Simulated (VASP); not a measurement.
Input of a VASP 6.6.1 run:

The input INCAR:

```
  PREC = Accurate
  ENCUT = 520
  EDIFF = 1E-7
  ISMEAR = 0
  SIGMA = 0.1
  LREAL = Auto
  LASPH = True
  NELM = 100
  ALGO = Normal
  ISIF = 2
  LWAVE = False
  LCHARG = False
  LDIPOL = True
  IDIPOL = 3
  DIPOL = 0.5 0.5 0.481
  GGA = PE
  IVDW = 12
  IBRION = 2
  NSW = 100
  EDIFFG = -0.04
  LUSENCCL = False
```

File KPOINTS:

```
Automatic mesh
0
Gamma
  4 4 1
```

Contents of POSCAR:

```
Cu8H
1.0
    5.0393684365      0.0000000000      0.0000000000
    0.0000000000      5.0393684365      0.0000000000
    0.0000000000      0.0000000000     23.4320573916
Cu H
16 2
Selective dynamics
Direct
    0.2500000000      0.2500000000      0.3414126154  F F F
    0.2500000000      0.7500000000      0.3414126154  F F F
    0.7500000000      0.2500000000      0.3414126154  F F F
    0.7500000000      0.7500000000      0.3414126154  F F F
    0.5000000000      0.5000000000      0.4174488665  F F F
    0.5000000000      0.0000000000      0.4174488665  F F F
    0.0000000000      0.5000000000      0.4174488665  F F F
    0.0000000000      0.0000000000      0.4174488665  F F F
    0.7500000000      0.7500000000      0.4950933004  T T T
    0.7500000000      0.2500000000      0.4950933004  T T T
    0.2500000000      0.7500000000      0.4950933004  T T T
    0.2500000000      0.2500000000      0.4950933004  T T T
    0.0000000000      0.0000000000      0.5705238290  T T T
    0.0000000000      0.5000000000      0.5705238290  T T T
    0.5000000000      0.0000000000      0.5705238290  T T T
    0.5000000000      0.5000000000      0.5705238290  T T T
    0.0201997570      0.1035607921      0.6851957913  T T T
    0.0000000000      0.2500000000      0.6814829291  T T T
```

Potentials or basis: VASP PAW PBE potentials, release 64 (Cu, H).

Run with:

```sh
$ cat potpaw_PBE.64/Cu/POTCAR potpaw_PBE.64/H/POTCAR > POTCAR
$ mpirun -np 1 vasp_std > vasp.out
```

Task: Predict the energy gained by relaxing.

Result: 0.0 meV/atom.

Task: What does it give for the dispersion energy per atom?

Result: -0.378 eV.

Final structure:
```
Cu H
1.0
     5.03937    0.00000    0.00000
     0.00000    5.03937    0.00000
     0.00000    0.00000   23.43206
Cu H
16 2
Direct
  0.25000 0.25000 0.34141
  0.25000 0.75000 0.34141
  0.75000 0.25000 0.34141
  0.75000 0.75000 0.34141
  0.50000 0.50000 0.41745
  0.50000 0.00000 0.41745
  0.00000 0.50000 0.41745
  0.00000 0.00000 0.41745
  0.75005 0.75008 0.49510
  0.75006 0.24995 0.49512
  0.24995 0.75008 0.49511
  0.24994 0.24995 0.49511
  0.99998 0.99982 0.57061
  0.99998 0.50049 0.57046
  0.50002 0.99974 0.57049
  0.50003 0.50025 0.57051
  0.02030 0.10290 0.68532
  0.99988 0.25031 0.68149
```

The PBE+D3(BJ) relaxation behind this (18 atoms in its input) took 9.2 min (wall time) on one NVIDIA H100 GPU, with one MPI rank of AMD EPYC 7R13 (Zen 3). The host and GPU were shared, so the time is rough.
